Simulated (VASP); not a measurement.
Runs of VASP 6.6.1 on Ir. The structure is that of space group Fm-3m (No. 225), or close to it. The cells are those of the table. 

```tsv
cell	gap on the mesh (eV)	pressure (GPa)
a = 2.688, b = 2.715 Å, angles 59.7, 60.7, 59.7°, 1 atom	none	(a)
a = 2.695, b = 2.715 Å, angles 59.8, 60.5, 59.8°, 1 atom	none	6.7
a = 2.708, b = 2.715 Å, angles 59.9, 60.2, 59.9°, 1 atom	none	2.6
a = 2.739, b = 2.715 Å, angles 60.3, 59.4, 60.3°, 1 atom	none	-5.7
a = 2.701, b = 2.715 Å, angles 59.8, 60.3, 59.8°, 1 atom	none	(b)
```

Alike in all rows: task single point; level r2SCAN; potentials or basis VASP PAW PBE potentials, release 64 (Ir_sv_GW); no spin polarisation; k mesh 22 × 22 × 22; cutoff (eV) 620; smearing gaussian 0.15 eV.

**Question.** Fill in the values left out.

**Answer.** (a) 8.9; (b) 4.6.

Caveats: the PAW data sets were made with another functional, which shifts forces and pressure a little; spin-orbit coupling is left out, which moves the levels of the heavy elements; the stress differs along the axes, from 6 to 14 GPa (at least some runs); the stress differs along the axes, from 5 to 11 GPa (at least some runs); the stress differs along the axes, from -10 to -4 GPa (at least some runs); the cell stands under pressure (at least some runs).

A k mesh can miss the band edges, and the runs leave out spin-orbit coupling on Ir.

A gap of «none» marks levels without a gap at the run's occupations.

Run times: 5 timed runs behind this (r2SCAN single point) needed 4.3 to 10 min of wall time each (median 7.3 min), on one MPI rank of various AMD EPYC and Intel Xeon processors. Launch command: `mpirun -np 1 vasp_std > vasp.out`. The hosts were shared with other jobs, which can slow a run.
